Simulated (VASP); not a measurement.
# GaP (F-43m) in VASP: notebook

GaP is run at these levels: r2SCAN; tasks: relaxation of cell and atoms, single point.

Program: VASP 6.6.1. These are calculated values, not measurements. Logs are shortened: lines on timing, memory, paths and dates and some standing lists are left out, and cuts for length are marked.

## Step 1: The cell of the first run

It takes space group F-43m (No. 216, cubic). Conventional cell: a = 5.452 Å, b = 5.452 Å, c = 5.452 Å, α = 90.00°, β = 90.00°, γ = 90.00°. Ga (site symmetry -43m) has 4 P at 2.36 Å within 3.1 Å. P (site symmetry -43m) has 4 Ga at 2.36 Å within 3.1 Å.

## Step 2: Relaxation of cell and atoms, r2SCAN

The input, POSCAR:

```
GaP
1.0
    0.0000000000      2.7258120000      2.7258120000
    2.7258120000      0.0000000000      2.7258120000
    2.7258120000      2.7258120000      0.0000000000
Ga P
1 1
Direct
    0.0000000000      0.0000000000      0.0000000000
    0.2500000000      0.2500000000      0.2500000000
```

The input, INCAR.step1:

```
SYSTEM = GaP
ALGO     = Normal         ! electronic algorithm
EDIFF    = 1E-5           ! SCF threshold, eV
EDIFFG   = -0.005         ! ionic threshold
ENCUT    = 550            ! plane-wave cutoff, eV
GGA      = PE             ! functional
GGA_COMPAT= .FALSE.      
IBRION   = 2              ! ionic algorithm
ISIF     = 3              ! what is computed and relaxed
ISMEAR   = 0              ! smearing method
LASPH    = .TRUE.         ! aspherical terms in the spheres
LCHARG   = .FALSE.        ! write CHGCAR
LREAL    = .FALSE.        ! projectors in reciprocal space
LWAVE    = .TRUE.         ! write WAVECAR
NELM     = 120            ! most SCF steps
NELMIN   = 4            
NSW      = 100            ! ionic steps
PREC     = Accurate       ! precision mode
SIGMA    = 0.02           ! smearing width, eV
```

The input, INCAR.step2:

```
SYSTEM = GaP
ALGO     = Normal         ! electronic algorithm
EDIFF    = 1E-7           ! SCF threshold, eV
EDIFFG   = -0.02          ! ionic threshold
ENCUT    = 550            ! plane-wave cutoff, eV
GGA_COMPAT= .FALSE.      
IBRION   = 2              ! ionic algorithm
ISIF     = 3              ! what is computed and relaxed
ISMEAR   = 0              ! smearing method
ISTART   = 1            
LASPH    = .TRUE.         ! aspherical terms in the spheres
LCHARG   = .FALSE.        ! write CHGCAR
LMIXTAU  = .TRUE.       
LREAL    = .FALSE.        ! projectors in reciprocal space
LWAVE    = .FALSE.        ! write WAVECAR
METAGGA  = R2SCAN         ! meta-GGA
NELM     = 120            ! most SCF steps
NELMIN   = 4            
NSW      = 70             ! ionic steps
PREC     = Accurate       ! precision mode
SIGMA    = 0.02           ! smearing width, eV
```

The input, KPOINTS:

```
k-points
0
G
  8 8 8
  0 0 0
```

Potentials or basis: VASP PAW PBE potentials, release 64 (Ga_d, P).

Launch:

```console
cat potpaw_PBE.64/Ga_d/POTCAR potpaw_PBE.64/P/POTCAR > POTCAR
cp INCAR.step1 INCAR
mpirun -np 1 vasp_std > vasp.out
cp INCAR.step2 INCAR
mpirun -np 1 vasp_std > vasp.out
```

OUTCAR:

```text
SYSTEM = GaP
   EDIFF = 1E-7
   EDIFFG = -0.02
   ENCUT = 550
   IBRION = 2
   ISIF = 3
   ISMEAR = 0
   ISTART = 1
   LASPH = .TRUE.
   LREAL = .FALSE.
   METAGGA = R2SCAN
   NELM = 120
   NELMIN = 4
   NSW = 70
   PREC = Accurate

 ion  position               nearest neighbor table
   1  0.000  0.000  0.000-   2 2.36   2 2.36   2 2.36   2 2.36
   2  0.250  0.250  0.250-   1 2.36   1 2.36   1 2.36   1 2.36

  LATTYP: Found a face centered cubic cell.
 ALAT       =     5.4516240000

  Lattice vectors:

 A1 = (   0.0000000000,   2.7258120000,   2.7258120000)
 A2 = (   2.7258120000,   0.0000000000,   2.7258120000)
 A3 = (   2.7258120000,   2.7258120000,   0.0000000000)

Analysis of symmetry for initial positions (statically):
=====================================================================
 Subroutine PRICEL returns:
 Original cell was already a primitive cell.

 Routine SETGRP: Setting up the symmetry group for a
 face centered cubic supercell.

 Subroutine GETGRP returns: Found 24 space group operations
 (whereof 24 operations were pure point group operations)
 out of a pool of 48 trial point group operations.

The static configuration has the point symmetry T_d .

Analysis of symmetry for dynamics (positions and initial velocities):
=====================================================================
 Subroutine PRICEL returns:
 Original cell was already a primitive cell.

 Routine SETGRP: Setting up the symmetry group for a
 face centered cubic supercell.

 Subroutine GETGRP returns: Found 24 space group operations
 (whereof 24 operations were pure point group operations)
 out of a pool of 48 trial point group operations.

The dynamic configuration has the point symmetry T_d .

 Subroutine INISYM returns: Found 24 space group operations
 (whereof 24 operations are pure point group operations),
 and found     1 'primitive' translations

----------------------------------------------------------------------------------------

                                     Primitive cell

  volume of cell :      40.5058

  direct lattice vectors                    reciprocal lattice vectors
     0.000000000  2.725812000  2.725812000    -0.183431579  0.183431579  0.183431579
     2.725812000  0.000000000  2.725812000     0.183431579 -0.183431579  0.183431579
     2.725812000  2.725812000  0.000000000     0.183431579  0.183431579 -0.183431579

  length of vectors
     3.854880299  3.854880299  3.854880299     0.317712815  0.317712815  0.317712815

  position of ions in fractional coordinates (direct lattice)
     0.000000000  0.000000000  0.000000000
     0.250000000  0.250000000  0.250000000

  ion indices of the primitive-cell ions
   primitive index   ion index
                 1           1
                 2           2

----------------------------------------------------------------------------------------

 KPOINTS: k-points

Automatic generation of k-mesh.
 Grid dimensions read from file:
 generate k-points for:    8    8    8

 Generating k-lattice:

  Cartesian coordinates                     Fractional coordinates (reciprocal lattice)
    -0.022928947  0.022928947  0.022928947     0.125000000  0.000000000  0.000000000
     0.022928947 -0.022928947  0.022928947     0.000000000  0.125000000  0.000000000
     0.022928947  0.022928947 -0.022928947     0.000000000  0.000000000  0.125000000

  Length of vectors
     0.039714102  0.039714102  0.039714102

  Shift w.r.t. Gamma in fractional coordinates (k-lattice)
     0.000000000  0.000000000  0.000000000

 Subroutine IBZKPT returns following result:
 ===========================================

 Found     29 irreducible k-points:

 Following reciprocal coordinates:
            Coordinates               Weight
  0.000000  0.000000  0.000000      1.000000
  0.125000  0.000000  0.000000      8.000000
  0.250000  0.000000  0.000000      8.000000
  0.375000  0.000000  0.000000      8.000000
  0.500000  0.000000  0.000000      4.000000
  0.125000  0.125000  0.000000      6.000000
[... 16 lines left out ...]
  0.500000  0.250000  0.125000     48.000000
 -0.375000  0.250000  0.125000     24.000000
 [... further k-points ...]
   k-points           NKPTS =     29   k-points in BZ     NKDIM =     29   number of bands    NBANDS=     13
   number of dos      NEDOS =    301   number of ions     NIONS =      2
   total plane-waves  NPLWV =  27000
   dimension x,y,z NGX =    30 NGY =   30 NGZ =   30
   dimension x,y,z NGXF=    60 NGYF=   60 NGZF=   60
   ions per type =               1   1
   NGX,Y,Z   is equivalent  to a cutoff of  12.94, 12.94, 12.94 a.u.
   NGXF,Y,Z  is equivalent  to a cutoff of  25.88, 25.88, 25.88 a.u.
 SYSTEM =  GaP
   PREC   = accura    normal or accurate (medium, high low for compatibility)
   ISTART =      1    job   : 0-new  1-cont  2-samecut
   ICHARG =      0    charge: 1-file 2-atom 10-const
   ISPIN  =      1    spin polarized calculation?
   LNONCOLLINEAR =      F non collinear calculations
   LSORBIT =      F    spin-orbit coupling
   LASPH  =      T    aspherical Exc in radial PAW
   ENCUT  =  550.0 eV  40.42 Ry    6.36 a.u.   7.37  7.37  7.37*2*pi/ulx,y,z
   NELM   =    120;   NELMIN=  4; NELMDL=  0     # of ELM steps
   EDIFF  = 0.1E-06   stopping-criterion for ELM
   LREAL  =      F    real-space projection
   EDIFFG = -.2E-01   stopping-criterion for IOM
   NSW    =     70    number of steps for IOM
   IBRION =      2    ionic relax: 0-MD 1-quasi-New 2-CG
   NFREE  =      1    steps in history (QN), initial steepest desc. (CG)
   ISIF   =      3    stress and relaxation
   ISYM   =      2    0-nonsym 1-usesym 2-fastsym
   POTIM  = 0.5000    time-step for ionic-motion
   TEBEG  =    0.0;   TEEND  =   0.0 temperature during run
   PSTRESS=    0.0 pullay stress
   NELECT =      18.0000    total number of electrons
   NUPDOWN=      -1.0000    fix difference up-down
   EMIN   =  10.00;   EMAX   =-10.00  energy-range for DOS
   EFERMI =   0.00;   METHOD = LEGACY
   ISMEAR =     0;   SIGMA  =   0.02  broadening in eV -4-tet -1-fermi 0-gaus
   EFERMI_NEDOS =   21; number of points for ismear=-14 and -15
   IALGO  =     38    algorithm
   IMIX   =      4    mixing-type and parameters
     AMIX     =   0.40;   BMIX     =  1.00
     AMIX_MAG =   1.60;   BMIX_MAG =  1.00
  volume/ion in A,a.u.               =      20.25       136.67
  Fermi-wavevector in a.u.,A,eV,Ry     =   1.249280  2.360797 21.234618  1.560700
  Thomas-Fermi vector in A             =   2.383328
   LORBIT       =      0    0 simple, 1 ext, 2 COOP (PROOUT), +10 PAW based schemes
   METAGGA = R2SCAN    functional components
   LHFCALC =     F    Hartree Fock is set to
   AEXX    =    0.0000 exact exchange contribution
   IVDW    =     0    specifies the selected vdW correction
   LEPSILON=     F    determine dielectric tensor
   LRPA    =     F    only Hartree local field effects (RPA)
 conjugate gradient relaxation of ions
 non-spin polarized calculation
 Gauss-broadening in eV      SIGMA  =   0.02
  energy-cutoff  :      550.00
  volume of cell :       40.51
 maximum number of plane-waves:      1243
 NGX is ok and might be reduce to    30

 number of electron      17.9999989 magnetization

 Free energy of the ion-electron system (eV)
  ---------------------------------------------------
  ext. energy  EPLUGINS =         0.00000000
  ---------------------------------------------------
  free energy    TOTEN  =       -21.46300733 eV

  energy without entropy =      -21.46300733  energy(sigma->0) =      -21.46300733

 E-fermi :   4.5355     XC(G=0): -10.5458

 val. band max:        4.4555106033   @ k =   0.0000   0.0000   0.0000
 cond. band min:       6.3588968843   @ k =   0.3750   0.3750   0.0000
 fundamental gap:      1.9033862810
 Fermi energy:         4.5354917581

 k-point     1 :       0.0000    0.0000    0.0000
  band No.  band energies     occupation
      1     -10.5326      2.00000
      2     -10.5326      2.00000
      3     -10.5326      2.00000
      4     -10.4191      2.00000
      5     -10.4191      2.00000
      6      -8.5611      2.00000
      7       4.4555      2.00000
      8       4.4555      2.00000
      9       4.4555      2.00000
     10       6.7941      0.00000
     11       8.6468      0.00000
     12       8.6468      0.00000
     13       8.6468      0.00000

 k-point     2 :       0.1250    0.0000    0.0000
  band No.  band energies     occupation
      1     -10.5488      2.00000
      2     -10.5275      2.00000
      3     -10.5275      2.00000
      4     -10.4191      2.00000
      5     -10.4191      2.00000
      6      -8.3477      2.00000
      7       2.8307      2.00000
      8       4.2175      2.00000
      9       4.2175      2.00000
     10       7.3363      0.00000
     11       9.0129      0.00000
     12       9.0129      0.00000
     13       9.3174      0.00000

 k-point     3 :       0.2500    0.0000    0.0000
  band No.  band energies     occupation
      1     -10.5834      2.00000
      2     -10.5166      2.00000
      3     -10.5166      2.00000
      4     -10.4177      2.00000
      5     -10.4177      2.00000
      6      -7.7458      2.00000
      7       0.4913      2.00000
      8       3.7659      2.00000
      9       3.7659      2.00000
     10       6.9955      0.00000
     11       9.5439      0.00000
     12       9.5439      0.00000
     13      11.3369      0.00000
[... 305 lines left out ...]
 k-point    23 :       0.5000    0.2500    0.1250
  band No.  band energies     occupation
      1     -10.6265      2.00000
      2     -10.4989      2.00000
      3     -10.4897      2.00000
      4     -10.4282      2.00000
      5     -10.4096      2.00000
      6      -6.4505      2.00000
      7      -1.4091      2.00000
      8       1.3275      2.00000
      9       2.6703      2.00000
     10       8.2838      0.00000
     11       9.2771      0.00000
     12      10.5748      0.00000
     13      12.0581      0.00000

 k-point    24 :      -0.3750    0.2500    0.1250
  band No.  band energies     occupation
      1     -10.6329      2.00000
      2     -10.4979      2.00000
      3     -10.4861      2.00000
      4     -10.4246      2.00000
      5     -10.4114      2.00000
      6      -5.9792      2.00000
      7      -2.1557      2.00000
      8       1.1695      2.00000
      9       2.4475      2.00000
     10       8.2783      0.00000
     11       9.1039      0.00000
     12      11.3759      0.00000
     13      12.8909      0.00000

 [... further k-points ...]

------------------------ aborting loop because EDIFF is reached ----------------------------------------

  FORCE on cell =-STRESS in cart. coord.  units (eV):
  Direction    XX          YY          ZZ          XY          YZ          ZX
  --------------------------------------------------------------------------------------
  -------------------------------------------------------------------------------------
  Total       -0.0217314     -0.0217314     -0.0217314      0.0000000      0.0000000     -0.0000000
  in kB       -0.8595687     -0.8595687     -0.8595687      0.0000000      0.0000000     -0.0000000
  external PRESSURE =      -0.8595687 kB  Pullay stress =       0.0000000 kB

 VOLUME and BASIS-vectors are now :
 -----------------------------------------------------------------------------
  energy-cutoff  :      550.00
  volume of cell :       40.51
      direct lattice vectors                 reciprocal lattice vectors
     0.000000000  2.725812000  2.725812000    -0.183431579  0.183431579  0.183431579
     2.725812000  0.000000000  2.725812000     0.183431579 -0.183431579  0.183431579
     2.725812000  2.725812000  0.000000000     0.183431579  0.183431579 -0.183431579

 POSITION                                       TOTAL-FORCE (eV/Angst)
 -----------------------------------------------------------------------------------
      0.00000      0.00000      0.00000         0.000000     -0.000000      0.000000
      1.36291      1.36291      1.36291        -0.000000      0.000000     -0.000000
 -----------------------------------------------------------------------------------
    total drift:                               -0.000002     -0.000002     -0.000002

  FREE ENERGIE OF THE ION-ELECTRON SYSTEM (eV)
  ---------------------------------------------------
  free  energy   TOTEN  =       -21.4630073311 eV

  energy  without entropy=      -21.4630073311  energy(sigma->0) =      -21.46300733

 reached required accuracy - stopping structural energy minimisation
```

Run time: 3 min. Hardware: 1 thread of Intel Xeon 8481C, shared host; peak memory 0.18 GiB.

What came out:

| Property | Result |
| --- | --- |
| Free energy | -21.4630 eV |
| Pressure after relaxing | -0.1 GPa |
| Band gap on the k mesh | 1.90 eV (least direct gap 2.34 eV) |

Final structure:
```xyz
2
Lattice="0.0000 2.7258 2.7258 2.7258 0.0000 2.7258 2.7258 2.7258 0.0000" Properties=species:S:1:pos:R:3 pbc="T T T"
Ga    0.0000    0.0000    0.0000
P     1.3629    1.3629    1.3629
```

Levels at points of the mesh, in eV from the valence-band top:
```csv
k point,band 6,band 7,band 8,band 9,band 10,band 11,band 12,band 13
"(0.00, 0.00, 0.00)",-13.02,0.00,0.00,0.00,2.34,4.19,4.19,4.19
"(0.50, 0.00, 0.00)",-10.86,-6.84,-1.17,-1.17,2.04,5.06,5.06,8.83
"(0.50, 0.50, 0.00)",-9.92,-6.95,-2.80,-2.80,1.91,2.10,11.35,11.35
```

Caveat: the relaxation stopped at its first step, so nothing moved; the PAW data sets were made with another functional, which shifts forces and pressure a little.

## Step 3: Single point, r2SCAN

POSCAR is that of step 2.

The input, INCAR.step1:

```
PREC = Accurate
ENCUT = 550
ISMEAR = 0
SIGMA = 0.02
LREAL = False
LASPH = True
NELM = 120
NBANDS = 16
GGA = PE
ALGO = Normal
EDIFF = 1E-5
LWAVE = True
LCHARG = False
GGA_COMPAT = False
```

The input, INCAR.step2:

```
PREC = Accurate
ENCUT = 550
EDIFF = 1E-6
ISMEAR = 0
SIGMA = 0.02
LREAL = False
LASPH = True
NELM = 120
ALGO = Normal
ISIF = 2
LWAVE = False
LCHARG = False
METAGGA = R2SCAN
LMIXTAU = True
NBANDS = 16
ISTART = 1
GGA_COMPAT = False
```

The input, KPOINTS:

```
regular mesh
0
Gamma
  8 8 8
```

Potentials or basis: VASP PAW PBE potentials, release 64 (Ga_d, P).

Launch:

```console
cat potpaw_PBE.64/Ga_d/POTCAR potpaw_PBE.64/P/POTCAR > POTCAR
cp INCAR.step1 INCAR
mpirun -np 1 vasp_std > vasp.out
cp INCAR.step2 INCAR
mpirun -np 1 vasp_std > vasp.out
```

Wall time 82 s (1 thread of Intel Xeon (Emerald Rapids), shared host); peak memory 0.18 GiB.

The run converged. Its results:

| Item | Value |
| --- | --- |
| Free energy | -21.4630 eV |
| Pressure | -0.1 GPa |
| Band gap on the k mesh | 1.90 eV (least direct gap 2.34 eV) |

Levels at points of the mesh, in eV from the valence-band top:
```csv
k point,band 6,band 7,band 8,band 9,band 10,band 11,band 12,band 13
"(0.00, 0.00, 0.00)",-13.02,0.00,0.00,0.00,2.34,4.19,4.19,4.19
"(0.50, 0.00, 0.00)",-10.86,-6.84,-1.17,-1.17,2.04,5.06,5.06,8.83
"(0.50, 0.50, 0.00)",-9.92,-6.95,-2.80,-2.80,1.91,2.10,11.35,11.35
```

Caveat: the PAW data sets were made with another functional, which shifts forces and pressure a little. A k mesh can miss the band edges.
